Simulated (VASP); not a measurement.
# Si3C4 (I-43d) in VASP: notebook

Si3C4 is run at these levels: PBE; tasks: single point.

Program: VASP 6.6.1. These are calculated values, not measurements. Logs are shortened: lines on timing, memory, paths and dates and some standing lists are left out, and cuts for length are marked.

## Step 1: The cell of the first run

The structure is cubic, space group I-43d (No. 220). Conventional cell: a = 6.885 Å, b = 6.885 Å, c = 6.885 Å, α = 90.00°, β = 90.00°, γ = 90.00°. Si (site symmetry -4) has 4 C at 1.86 Å within 2.5 Å. Within 2.5 Å of C (site symmetry 3) lie 3 Si at 1.86 Å.

## Step 2: Single point, PBE

INCAR reads:

```
SYSTEM = Si3C4
  ALGO = Normal
  EDIFF = 1E-6
  ENCUT = 600
  GGA = PE
  GGA_COMPAT = .False.
  ISIF = 2
  ISMEAR = 0
  LASPH = .True.
  LCHARG = .True.
  LELF = .True.
  LREAL = .False.
  LVHAR = .True.
  LWAVE = .False.
  NBANDS = 41
  NELM = 120
  PREC = Accurate
  SIGMA = 0.2
```

KPOINTS reads:

```
k-points
0
Gamma
  3 3 3
  0 0 0
```

POSCAR reads:

```
Si3C4
1.0
   -3.4424557217      3.4424557217      3.4424557217
    3.4424557217     -3.4424557217      3.4424557217
    3.4424557217      3.4424557217     -3.4424557217
Si C
6 8
Direct
    0.6250000000      0.3750000000      0.2500000000
    0.7500000000      0.8750000000      0.1250000000
    0.3750000000      0.2500000000      0.6250000000
    0.2500000000      0.6250000000      0.3750000000
    0.1250000000      0.7500000000      0.8750000000
    0.8750000000      0.1250000000      0.7500000000
    0.5632342282      0.5000000000      0.0000000000
    0.0000000000      0.5632342282      0.5000000000
    0.0000000000      1.0632342282      0.5000000000
    0.5000000000      0.0000000000      0.5632342282
    0.5000000000      0.0000000000      1.0632342282
   -0.0632342282     -0.0632342282     -0.0632342282
    1.0632342282      0.5000000000      0.0000000000
    0.4367657718      0.4367657718      0.4367657718
```

Potentials or basis: VASP PAW PBE potentials, release 64 (Si, C).

Launch:

```
cat potpaw_PBE.64/Si/POTCAR potpaw_PBE.64/C/POTCAR > POTCAR
mpirun -np 1 vasp_std > vasp.out
```

OUTCAR:

```text
SYSTEM = Si3C4
   EDIFF = 1E-6
   ENCUT = 600
   GGA = PE
   ISIF = 2
   ISMEAR = 0
   LASPH = .True.
   LREAL = .False.
   NELM = 120
   PREC = Accurate

 ion  position               nearest neighbor table
   1  0.625  0.375  0.250-   7 1.86   8 1.86  11 1.86  14 1.86
   2  0.750  0.875  0.125-   7 1.86   9 1.86  11 1.86  12 1.86
   3  0.375  0.250  0.625-   7 1.86   9 1.86  10 1.86  14 1.86
   4  0.250  0.625  0.375-   8 1.86  10 1.86  13 1.86  14 1.86
   5  0.125  0.750  0.875-   8 1.86  11 1.86  12 1.86  13 1.86
   6  0.875  0.125  0.750-   9 1.86  10 1.86  12 1.86  13 1.86
   7  0.563  0.500  0.000-   1 1.86   2 1.86   3 1.86
   8  0.000  0.563  0.500-   1 1.86   4 1.86   5 1.86
   9  0.000  0.063  0.500-   2 1.86   3 1.86   6 1.86
  10  0.500  0.000  0.563-   3 1.86   4 1.86   6 1.86
  11  0.500  0.000  0.063-   1 1.86   2 1.86   5 1.86
  12  0.937  0.937  0.937-   2 1.86   5 1.86   6 1.86
  13  0.063  0.500  0.000-   4 1.86   5 1.86   6 1.86
  14  0.437  0.437  0.437-   1 1.86   3 1.86   4 1.86

  LATTYP: Found a body centered cubic cell.
 ALAT       =     6.8849114434

  Lattice vectors:

 A1 = (  -3.4424557217,   3.4424557217,   3.4424557217)
 A2 = (   3.4424557217,  -3.4424557217,   3.4424557217)
 A3 = (   3.4424557217,   3.4424557217,  -3.4424557217)

Analysis of symmetry for initial positions (statically):
=====================================================================
 Subroutine PRICEL returns:
 Original cell was already a primitive cell.

 Routine SETGRP: Setting up the symmetry group for a
 body centered cubic supercell.

 Subroutine GETGRP returns: Found 24 space group operations
 (whereof  3 operations were pure point group operations)
 out of a pool of 48 trial point group operations.

The static configuration has the point symmetry C_3 .
 The point group associated with its full space group is T_d .

Analysis of symmetry for dynamics (positions and initial velocities):
=====================================================================
 Subroutine PRICEL returns:
 Original cell was already a primitive cell.

 Routine SETGRP: Setting up the symmetry group for a
 body centered cubic supercell.

 Subroutine GETGRP returns: Found 24 space group operations
 (whereof  3 operations were pure point group operations)
 out of a pool of 48 trial point group operations.

The dynamic configuration has the point symmetry C_3 .
[... 117 lines left out ...]
   EFERMI =   0.00;   METHOD = LEGACY
   ISMEAR =     0;   SIGMA  =   0.20  broadening in eV -4-tet -1-fermi 0-gaus
   EFERMI_NEDOS =   21; number of points for ismear=-14 and -15
   IALGO  =     38    algorithm
   IMIX   =      4    mixing-type and parameters
     AMIX     =   0.40;   BMIX     =  1.00
     AMIX_MAG =   1.60;   BMIX_MAG =  1.00
  volume/ion in A,a.u.               =      11.66        78.66
  Fermi-wavevector in a.u.,A,eV,Ry     =   1.146170  2.165948 17.874060  1.313706
  Thomas-Fermi vector in A             =   2.282856
   LORBIT       =      0    0 simple, 1 ext, 2 COOP (PROOUT), +10 PAW based schemes
   GGA     = PE    functional components
   LHFCALC =     F    Hartree Fock is set to
   AEXX    =    0.0000 exact exchange contribution
   IVDW    =     0    specifies the selected vdW correction
   LEPSILON=     F    determine dielectric tensor
   LRPA    =     F    only Hartree local field effects (RPA)
 non-spin polarized calculation
 Gauss-broadening in eV      SIGMA  =   0.20
  energy-cutoff  :      600.00
  volume of cell :      163.18
 maximum number of plane-waves:      5444
   NGX = 23   NGY = 23   NGZ = 23

 number of electron      55.9999995 magnetization

 Free energy of the ion-electron system (eV)
  ---------------------------------------------------
  ext. energy  EPLUGINS =         0.00000000
  ---------------------------------------------------
  free energy    TOTEN  =       -97.12732246 eV

  energy without entropy =      -97.03580514  energy(sigma->0) =      -97.08156380

 E-fermi :   5.9318     XC(G=0): -10.6334

 val. band max:        5.8377363331   @ k =   0.3333   0.0000   0.0000
 cond. band min:       5.9418077636   @ k =  -0.3333   0.3333   0.3333
 fundamental gap:      0.1040714305
 Fermi energy:         5.9318458834

 k-point     1 :       0.0000    0.0000    0.0000
  band No.  band energies     occupation
      1      -8.6257      2.00000
      2      -5.4525      2.00000
      3      -5.4525      2.00000
      4      -5.4525      2.00000
      5      -4.5336      2.00000
      6      -4.5336      2.00000
[... 161 lines left out ...]
     39      13.5940      0.00000
     40      13.5940      0.00000
 [bands above 40 left out]

------------------------ aborting loop because EDIFF is reached ----------------------------------------

  FORCE on cell =-STRESS in cart. coord.  units (eV):
  Direction    XX          YY          ZZ          XY          YZ          ZX
  --------------------------------------------------------------------------------------
  -------------------------------------------------------------------------------------
  Total       -0.2586655     -0.2586655     -0.2586655     -0.0000000     -0.0000000     -0.0000000
  in kB       -2.5397090     -2.5397090     -2.5397090     -0.0000000     -0.0000000     -0.0000000
  external PRESSURE =      -2.5397090 kB  Pullay stress =       0.0000000 kB

 VOLUME and BASIS-vectors are now :
 -----------------------------------------------------------------------------
  energy-cutoff  :      600.00
  volume of cell :      163.18
      direct lattice vectors                 reciprocal lattice vectors
    -3.442455722  3.442455722  3.442455722     0.000000000  0.145245151  0.145245151
     3.442455722 -3.442455722  3.442455722     0.145245151  0.000000000  0.145245151
     3.442455722  3.442455722 -3.442455722     0.145245151  0.145245151  0.000000000

 POSITION                                       TOTAL-FORCE (eV/Angst)
 -----------------------------------------------------------------------------------
      0.00000      1.72123      2.58184         0.000000      0.000000     -0.000000
      0.86061      0.00000      5.16368         0.000000      0.000000     -0.000000
      1.72123      2.58184      0.00000         0.000000      0.000000     -0.000000
      2.58184      0.00000      1.72123         0.000000      0.000000     -0.000000
      5.16368      0.86061      0.00000         0.000000      0.000000     -0.000000
      0.00000      5.16368      0.86061         0.000000      0.000000     -0.000000
     -0.21768      0.21768      3.66014        -0.022996      0.022996      0.022996
      3.66014     -0.21768      0.21768         0.022996     -0.022996      0.022996
      1.93891      1.50355     -1.50355         0.022996     -0.022996      0.022996
      0.21768      3.66014     -0.21768         0.022996      0.022996     -0.022996
     -1.50355      1.93891      1.50355         0.022996      0.022996     -0.022996
      3.22477      3.22477      3.22477        -0.022996     -0.022996     -0.022996
      1.50355     -1.50355      1.93891        -0.022996      0.022996      0.022996
      1.50355      1.50355      1.50355        -0.022996     -0.022996     -0.022996
 -----------------------------------------------------------------------------------
    total drift:                               -0.000001     -0.000001     -0.000001

  FREE ENERGIE OF THE ION-ELECTRON SYSTEM (eV)
  ---------------------------------------------------
  free  energy   TOTEN  =       -97.1273224610 eV

  energy  without entropy=      -97.0358051353  energy(sigma->0) =      -97.08156380
```

OSZICAR:

```text
N       E                     dE             d eps       ncg     rms          rms(c)
DAV:   1     0.164899784872E+03    0.16490E+03   -0.27192E+04   328   0.135E+03
DAV:   2    -0.885889697280E+02   -0.25349E+03   -0.24183E+03   428   0.223E+02
DAV:   3    -0.104883672681E+03   -0.16295E+02   -0.16057E+02   408   0.525E+01
DAV:   4    -0.105236965669E+03   -0.35329E+00   -0.35276E+00   408   0.858E+00
DAV:   5    -0.105244327668E+03   -0.73620E-02   -0.73594E-02   408   0.123E+00    0.208E+01
DAV:   6    -0.978290858991E+02    0.74152E+01   -0.18739E+01   399   0.144E+01    0.101E+01
DAV:   7    -0.971841700769E+02    0.64492E+00   -0.27863E+00   422   0.592E+00    0.385E+00
DAV:   8    -0.971256539327E+02    0.58516E-01   -0.22800E-01   392   0.187E+00    0.539E-01
DAV:   9    -0.971264858045E+02   -0.83187E-03   -0.18779E-02   400   0.570E-01    0.188E-01
DAV:  10    -0.971272233101E+02   -0.73751E-03   -0.16941E-03   384   0.167E-01    0.785E-02
DAV:  11    -0.971273166995E+02   -0.93389E-04   -0.15908E-04   416   0.587E-02    0.305E-02
DAV:  12    -0.971273225645E+02   -0.58650E-05   -0.21773E-05   408   0.180E-02    0.681E-03
DAV:  13    -0.971273224610E+02    0.10353E-06   -0.26146E-06   296   0.660E-03
   1 F= -.97127322E+02 E0= -.97081564E+02  d E =-.915173E-01
```

Run time: 48 s. Hardware: 1 thread of Intel Xeon 8481C, shared host; peak memory 0.31 GiB.

What came out:

```
Free energy            : -97.1273 eV
Pressure               : -0.3 GPa
Largest force          : 0.040 eV/Å
Band gap on the k mesh : 0.10 eV (least direct gap 0.21 eV)
```

Forces in eV/Å, atoms in the order of the input:
```
Si   0.000  0.000  0.000
Si   0.000  0.000  0.000
Si   0.000  0.000  0.000
Si   0.000  0.000  0.000
Si   0.000  0.000  0.000
Si   0.000  0.000  0.000
C   -0.023  0.023  0.023
C    0.023 -0.023  0.023
C    0.023 -0.023  0.023
C    0.023  0.023 -0.023
C    0.023  0.023 -0.023
C   -0.023 -0.023 -0.023
C   -0.023  0.023  0.023
C   -0.023 -0.023 -0.023
```

Levels at points of the mesh, in eV from the valence-band top:
```tsv
k point	band 25	band 26	band 27	band 28	band 29	band 30	band 31	band 32
(0.00, 0.00, 0.00)	-1.05	-0.25	-0.25	-0.25	1.51	1.51	1.51	1.59
```

Caveat: the k points lie up to 0.43 Å⁻¹ apart; an odd mesh through Γ misses points on the zone boundary, where band edges can lie.

## Step 3: Single point, PBE

INCAR reads:

```
SYSTEM = Si3C4
  PREC = Accurate
  ENCUT = 600
  EDIFF = 1E-6
  ISMEAR = 0
  SIGMA = 0.1
  LREAL = .FALSE.
  LASPH = .TRUE.
  NELM = 120
  ALGO = Normal
  ISIF = 2
  LWAVE = .FALSE.
  LCHARG = .FALSE.
  GGA = PE
  NBANDS = 41
  GGA_COMPAT = .FALSE.
```

KPOINTS reads:

```
Automatic mesh
0
G
  4 4 4
  0 0 0
```

Changes to POSCAR since step 2:

```diff
@@ -16,7 +16,7 @@
     0.0000000000      0.5632342282      0.5000000000
-    0.0000000000      1.0632342282      0.5000000000
+    0.0000000000      0.0632342282      0.5000000000
     0.5000000000      0.0000000000      0.5632342282
-    0.5000000000      0.0000000000      1.0632342282
-   -0.0632342282     -0.0632342282     -0.0632342282
-    1.0632342282      0.5000000000      0.0000000000
+    0.5000000000      0.0000000000      0.0632342282
+    0.9367657718      0.9367657718      0.9367657718
+    0.0632342282      0.5000000000      0.0000000000
     0.4367657718      0.4367657718      0.4367657718
```

Potentials or basis: VASP PAW PBE potentials, release 64 (Si, C).

Launch:

```
cat potpaw_PBE.64/Si/POTCAR potpaw_PBE.64/C/POTCAR > POTCAR
mpirun -np 1 vasp_std > vasp.out
```

It took 76 s on 1 thread of Intel Xeon 8481C, shared host; peak memory 0.32 GiB.

Results (log left out):

| Property | Result |
| --- | --- |
| Free energy | -97.1129 eV |
| Pressure | -0.4 GPa |
| Band gap on the k mesh | zero (bands 28 and 29 overlap by 0.25 eV) |

Levels at points of the mesh, in eV from the Fermi level:
```csv
k point,band 26,band 27,band 28,band 29,band 30,band 31
"(0.00, 0.00, 0.00)",-0.24,-0.24,-0.24,1.51,1.51,1.51
"(0.50, 0.00, 0.00)",-0.99,-0.46,-0.46,0.39,0.39,1.67
"(0.50, 0.50, 0.50)",-0.29,-0.29,-0.29,-0.29,-0.29,0.27
```

Caveat: semilocal functionals underestimate gaps, and a narrow one can read as zero.

The gap in the log of VASP goes by the Fermi energy; the results here count the filled bands.